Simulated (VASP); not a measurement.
## BaPbO3: single point with PBE

The system is BaPbO3, a slab with vacuum.

```
O Ba Pb
1.0
    -6.00648    0.00000    0.00000
     2.77316    4.91003    0.00000
     0.00000    0.00000  -16.49852
O Ba Pb
6 2 2
Direct
  0.47116 0.94871 0.73538
  0.15639 0.39516 0.88271
  0.70058 0.95802 0.90442
  0.97648 0.42888 0.70780
  0.65669 0.35373 0.89171
  0.95632 0.89445 0.75911
  0.11676 0.84094 0.89773
  0.48789 0.49534 0.75591
  0.83243 0.15860 0.81129
  0.47183 0.57256 0.97039
```

| Quantity | Value |
| --- | --- |
| Program | VASP 6.6.1 |
| Task | single point |
| Functional | PBE |
| Potentials or basis | VASP PAW PBE potentials, release 64 (O, Ba_sv, Pb_d) |
| Cutoff | 520 eV |
| k mesh | 3 × 3 × 1 |
| Occupations | gaussian, width 0.1 eV |
| Spin | no spin polarisation |
| Dipole correction | no |
| Further INCAR settings | ALGO = Normal; EDIFF = 1e-06; NBANDS = 53; NELMDL = -8 |

The largest force is 8.330 eV/Å. The band gap on the k mesh is zero (bands 42 and 43 overlap by 0.13 eV).

Forces in eV/Å, atoms in the order of the input:
```
O   -0.042  0.411 -0.658
O   -1.687  1.249 -0.955
O    0.477 -5.572 -6.174
O    0.125 -0.062 -1.146
O    1.866  1.715 -0.647
O   -0.432  0.093 -0.366
Ba  -0.347  0.309  0.829
Ba  -0.002 -0.837  1.881
Pb   1.184  3.549  7.104
Pb  -1.143 -0.855  0.132
```

Levels at points of the mesh, in eV from the Fermi level:
```
           k point  band 39  band 40  band 41  band 42  band 43  band 44  band 45  band 46
(0.00, 0.00, 0.00)    -0.40    -0.19    -0.05     0.11     0.25     2.52     2.85     3.52
```

It took 5.3 min on 1 thread of Intel Xeon 8481C, on a shared host, peak memory 0.62 GiB.

Caveat: the k points lie up to 0.42 Å⁻¹ apart; there is no dipole correction, which matters where the two faces differ; spin-orbit coupling is left out, which moves the levels of the heavy elements.
